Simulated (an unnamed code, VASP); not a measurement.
This is a calculation of GdO for the unnamed code.

input.yaml

```yaml
crystal:
  lattice:
    - [0.0, 2.7, 2.7]
    - [2.7, 0.0, 2.7]
    - [2.7, 2.7, 0.0]
  atoms:
    - { symbol: Gd, position: [0.0, 0.0, 0.0], spin: 7.0 }
    - { symbol: O, position: [0.75, 0.75, 0.75] }
hamiltonian:
  xc: { exchange: pbe, correlation: pbe, exx: { coeff: 0.15 } }
  pseudopotentials: { kind: paw }
magnetization:
  spin_polarized: true
kpoints:
  mp_grid: { grid: [5, 5, 5] }
scf:
  occupations: { method: fermi_dirac, width: 0.05 }
output:
  forces: true
  stress: true
  eigenvalues: true
```

Potentials or basis: unnamed-code PAW.

Run with:

```sh
$ dft run input.yaml --threads 2 --pin off --max-ram 5632MiB --backend cpu --events-out ev --progress --plain --runs-dir out
```

**Question.** Translate it to VASP 6.6.1. Potentials there: VASP PAW PBE potentials, release 64 (Gd, O).

**Answer.** As run (the cutoff follows the program's own potentials):

File POSCAR:

```
GdO
1.0
    0.0000000000      2.7000000000      2.7000000000
    2.7000000000      0.0000000000      2.7000000000
    2.7000000000      2.7000000000      0.0000000000
Gd O
1 1
Direct
    0.0000000000      0.0000000000      0.0000000000
    0.7500000000      0.7500000000      0.7500000000
```

The input INCAR.step1:

```
PREC     = Accurate       # precision mode
ENCUT    = 520            # plane-wave cutoff, eV
EDIFF    = 1E-5           # SCF threshold, eV
ISMEAR   = -1             # smearing method
SIGMA    = 0.05           # smearing width, eV
LREAL    = False          # projectors in reciprocal space
LASPH    = True           # aspherical terms in the spheres
NELM     = 150            # most SCF steps
ALGO     = Normal         # electronic algorithm
ISIF     = 2              # what is computed and relaxed
LWAVE    = True           # write WAVECAR
ISPIN    = 2              # spin polarisation
MAGMOM   = 7 0            # initial moments
LORBIT   = 11             # projections on sites
LMAXMIX  = 6              # l up to which the mixer works
GGA      = PE             # functional
NBANDS   = 23             # bands
KPAR     = 4
```

Contents of INCAR.step2:

```
PREC     = Accurate       # precision mode
ENCUT    = 520            # plane-wave cutoff, eV
EDIFF    = 1E-7           # SCF threshold, eV
ISMEAR   = -1             # smearing method
SIGMA    = 0.05           # smearing width, eV
LREAL    = False          # projectors in reciprocal space
LASPH    = True           # aspherical terms in the spheres
NELM     = 150            # most SCF steps
ALGO     = Normal         # electronic algorithm
ISIF     = 2              # what is computed and relaxed
LWAVE    = False          # write WAVECAR
LCHARG   = True           # write CHGCAR
ISPIN    = 2              # spin polarisation
MAGMOM   = 7 0            # initial moments
LORBIT   = 11             # projections on sites
LMAXMIX  = 6              # l up to which the mixer works
GGA      = PE             # functional
LHFCALC  = True           # exact exchange
AEXX     = 0.15           # exact-exchange fraction
PRECFOCK = Normal       
LVHAR    = True         
ISTART   = 1            
NBANDS   = 23             # bands
KPAR     = 4
```

KPOINTS

```
regular mesh
0
Gamma
  5 5 5
```

Potentials or basis: VASP PAW PBE potentials, release 64 (Gd, O).

Run with:

```bash
$ cat potpaw_PBE.64/Gd/POTCAR potpaw_PBE.64/O/POTCAR > POTCAR
$ cp INCAR.step1 INCAR
$ mpirun -np 4 vasp_std > vasp.out
$ cp INCAR.step2 INCAR
$ mpirun -np 4 vasp_std > vasp.out
```

Both were run:

|  | VASP | unnamed code | unnamed code less VASP |
| --- | --- | --- | --- |
| gap on the k mesh at the Fermi level (eV) | none | none | - |
| pressure (GPa) | -1.6 | -1.7 | -0.06 |
| net moment per atom (μB) | 3.99 | 3.99 | 0.000 |
| size of the moment on the site where the two differ most (μB) | 7.06 | 7.02 | -0.040 |

VASP's potentials were made for PBE, not for PBE-based global hybrid with 15 % exact exchange. Site moments also hang on the region over which each program counts them. A gap of «none» marks a metal or a gap that the smearing closes. With one functional, cell and mesh, what is left measures potentials, basis and numerics.

The k mesh is coarse, so the values compare programs but aren't converged. Spin-orbit coupling is off throughout. Noted on the unnamed code's run: the magnetic or orbital state may not be the lowest.

Time and hardware:

- unnamed code: 40 s of wall time on 2 threads of an Intel Xeon Platinum 8375C (Ice Lake), started by `dft run input.yaml --threads 2 --pin off --max-ram 5632MiB --backend cpu --events-out ev --progress --plain --runs-dir out`.

Each time is that of a single run on a host shared with other jobs, which can slow it. A run may also have computed things that aren't shown. The unnamed code was a development build.
